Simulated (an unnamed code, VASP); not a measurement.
**One calculation of AlRu, two programs**

INCAR

```
SYSTEM = AlRu
ALGO = Fast ; EDIFF = 1E-6
ENCUT = 520 ; GGA = PE
ISIF = 2 ; ISMEAR = 0
LASPH = .TRUE. ; LCHARG = .TRUE.
LELF = .TRUE. ; LREAL = .FALSE.
LVHAR = .TRUE. ; LWAVE = .FALSE.
NBANDS = 16 ; NELM = 60
PREC = Accurate ; SIGMA = 0.15
```

File KPOINTS:

```
k-points
0
G
  20 20 20
  0 0 0
```

The input POSCAR:

```
AlRu
1.0
    3.0040847246      0.0000000000      0.0000000000
    0.0000000000      3.0491459955      0.0000000000
    0.0000000000      0.0000000000      3.0040847246
Al Ru
1 1
Direct
    0.0000000000      0.0000000000      0.0000000000
    0.5000000000      0.5000000000      0.5000000000
```

Input for the unnamed code:

```yaml
crystal:
  lattice:
    - [3.0040847246, 0.0, 0.0]
    - [0.0, 3.0491459955, 0.0]
    - [0.0, 0.0, 3.0040847246]
  atoms:
    - { symbol: Al, position: [0.0, 0.0, 0.0] }
    - { symbol: Ru, position: [0.5, 0.5, 0.5] }
basis:
  ecutwfc: 420
kpoints:
  mp_grid: { grid: [20, 20, 20] }
hamiltonian:
  xc: pbe
scf:
  occupations: { method: gaussian, width: 0.15 }
output:
  forces: true
  stress: true
  eigenvalues: true
```

Change from the starting cell: strain +0.0150 x Voigt [0, 1, 0, 0, 0, 0], atoms carried along.

Alike in both runs: task single point; functional PBE; k mesh 20 × 20 × 20; occupations gaussian, width 0.15 eV; no spin polarisation.

|  | VASP | unnamed code |
| --- | --- | --- |
| version | VASP 6.6.1 | unnamed code |
| potentials or method | VASP PAW PBE potentials, release 64 (Al, Ru_pv) | scalar-relativistic, plane waves, PAW |
| plane-wave cutoff (eV) | 520 | 420 |
| valence electrons in the cell | 17 | 19 |

VASP gave:

| Item | Value |
| --- | --- |
| gap on the k mesh at the Fermi level (eV) | none |
| pressure (GPa) | -3.0 |
| traceless stress, the component that is largest in VASP (GPa) | -1.57 |

Question: Estimate the unnamed code's values.

Answer: gap on the k mesh at the Fermi level (eV): none; pressure (GPa): -2.9; traceless stress, the component that is largest in VASP (GPa): -1.56.

A gap of «none» marks a metal or a gap that the smearing closes. The functional is the same, so the differences come from potentials, cutoffs and numerics. VASP's potentials hold 17 valence electrons a cell and the unnamed code's 19, so a difference there can come from the potentials and not from the codes.

Time and hardware:

|  | unnamed code | VASP |
| --- | --- | --- |
| wall time | 12 s | not given |
| run on | 1 thread | 1 core |
| processor | Arm Neoverse V2 | Intel Xeon 6975P-C (Granite Rapids) |
| launch command | `dft run input.yaml --threads 1 --pin off --max-ram 2560MiB --backend cpu --events-out ev --progress --plain --runs-dir out` | `mpirun -np 1 vasp_std > vasp.out` |

Each time is that of a single run on a host shared with other jobs, which can slow it. A time includes anything else that the run computed. The unnamed code was a development build. These times show the scale of the cost.
